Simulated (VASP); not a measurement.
Set up this calculation in VASP 6.6.1, as the native input.

* Task: single point
* Functional: PBEsol
* Potentials or basis: VASP PAW PBE potentials, release 64 (K_sv, Cl)
* Cutoff: 520 eV
* k mesh: 6 × 6 × 6
* Occupations: gaussian, width 0.05 eV
* Spin: no spin polarisation
* Dipole correction: no
* Further INCAR settings: ALGO = Normal; EDIFF = 1e-06; NBANDS = 24

The structure of KCl lies in POSCAR:

```
KCl
1.0
    0.0000000000     -3.1207041401     -3.1207041401
   -3.1207041401      0.0000000000     -3.1207041401
    3.1207041401      3.1207041401     -6.2414082803
K Cl
2 2
Direct
    0.4366048388      0.6050508951      0.4918648831
    0.1122058627      0.8786788711     -0.0081351169
    0.7230829979      0.7589723340      0.7589723340
    0.2230829979      0.2589723340      0.2589723340
```

This cell differs from its parent crystal: atoms displaced along several vibrational modes.

The input as run:

INCAR

```
  ALGO = Normal
  EDIFF = 1E-6
  ENCUT = 520
  GGA = PS
  ISIF = 2
  ISMEAR = 0
  LASPH = T
  LCHARG = F
  LREAL = F
  LWAVE = F
  NBANDS = 24
  NELM = 60
  PREC = Accurate
  SIGMA = 0.05
```

KPOINTS

```
k-points
0
Gamma
  6 6 6
```

Potentials or basis: VASP PAW PBE potentials, release 64 (K_sv, Cl).

Launch:

```sh
$ cat potpaw_PBE.64/K_sv/POTCAR potpaw_PBE.64/Cl/POTCAR > POTCAR
$ mpirun -np 1 vasp_std > vasp.out
```

It gave:

* Pressure: 2.1 GPa
* Largest force: 1.202 eV/Å
* Band gap on the k mesh: 5.11 eV

Caveat: the cell differs from its parent crystal (atoms displaced along several vibrational modes); the PAW data sets were made with another functional, which shifts forces and pressure a little.

Run time: 6.1 min on 1 thread of Intel(R) Xeon(R) Platinum 8259CL CPU @ 2.50GHz (Skylake/Cascade Lake), on a shared host, peak memory 0.43 GiB.
